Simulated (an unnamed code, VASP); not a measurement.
**Two plane-wave programs on CaSe**

Contents of POSCAR:

```
CaSe
1.0
    0.0000000000      3.0013604553      2.9675306064
    3.0013604553      0.0000000000      2.9675306064
    3.0013604553      3.0013604553      0.0000000000
Ca Se
1 1
Direct
    0.0000000000      0.0000000000      0.0000000000
    0.5000000000      0.5000000000      0.5000000000
```

INCAR.step1

```
SYSTEM = CaSe
PREC = Accurate
ENCUT = 520
ISMEAR = 0
SIGMA = 0.01
LREAL = .False.
LASPH = .True.
NELM = 80
NBANDS = 15
GGA = PE
ALGO = Normal
EDIFF = 1E-4
LWAVE = .True.
LCHARG = .False.
```

Contents of INCAR.step2:

```
SYSTEM = CaSe
PREC = Accurate
ENCUT = 520
EDIFF = 1E-6
ISMEAR = 0
SIGMA = 0.01
LREAL = .False.
LASPH = .True.
NELM = 80
ALGO = Normal
ISIF = 2
LWAVE = .False.
LCHARG = .False.
METAGGA = R2SCAN
LMIXTAU = .True.
NBANDS = 15
ISTART = 1
```

KPOINTS

```
Automatic mesh
0
Gamma
  8 8 8
  0 0 0
```

Input for the unnamed code:

```yaml
crystal:
  lattice:
    - [0.0, 3.0013604553, 2.9675306064]
    - [3.0013604553, 0.0, 2.9675306064]
    - [3.0013604553, 3.0013604553, 0.0]
  atoms:
    - { symbol: Ca, position: [0.0, 0.0, 0.0] }
    - { symbol: Se, position: [0.5, 0.5, 0.5] }
kpoints:
  mp_grid: { grid: [8, 8, 8] }
  band_path:
    path:
      - [0.0, 0.0, 0.0]
      - [0.5, 0.0, 0.5]
      - [0.625, 0.25, 0.625]
      - [0.375, 0.375, 0.75]
      - [0.5, 0.5, 0.5]
      - [0.5, 0.25, 0.75]
      - [0.5, 0.5, 0.0]
    npoints: 1
hamiltonian:
  xc: r2scan
scf:
  occupations: { method: fixed }
  n_extra_bands: 4
output:
  forces: true
  stress: true
  eigenvalues: true
```

Change from the starting cell: biaxial_xy strain +1.1%.

Alike in both runs: task single point; functional r2SCAN; k mesh 8 × 8 × 8; no spin polarisation.

```csv
,VASP,unnamed code
version,VASP 6.6.1,unnamed code
potentials or method,"VASP PAW PBE potentials, release 64 (Ca_sv, Se)","plane waves, PAW"
plane-wave cutoff (eV),520,500
occupations,"gaussian, width 0.01 eV",fixed
valence electrons in the cell,16,26
```

The unnamed code gave:

| Property | Result |
| --- | --- |
| gap on the k mesh at the Fermi level (eV) | 2.56 |
| pressure (GPa) | -1.1 |
| traceless stress, the component that is largest in VASP (GPa) | 0.66 |

**Question.** What did VASP give for the same quantities?

**Answer.** gap on the k mesh at the Fermi level (eV): 2.56; pressure (GPa): -0.9; traceless stress, the component that is largest in VASP (GPa): 0.68.

VASP's potentials were made for PBE, not for r2SCAN. VASP's potentials hold 16 valence electrons a cell and the unnamed code's 26, so a difference there can come from the potentials and not from the codes.

How long it took:

|  | unnamed code | VASP |
| --- | --- | --- |
| wall time | 2.8 s | not given |
| run on | 4 threads | 1 core |
| processor | Intel Xeon Platinum 8488C (Sapphire Rapids) | Intel Xeon Platinum 8559C (Emerald Rapids) |
| launch command | `dft run input.yaml --threads 4 --pin off --max-ram 5529MiB --backend cpu --events-out ev --progress --plain --runs-dir out` | `mpirun -np 1 vasp_std > vasp.out` |

Each run was timed once on a host shared with other jobs, which can slow it. A time includes anything else that the run computed. The unnamed code was a development build.
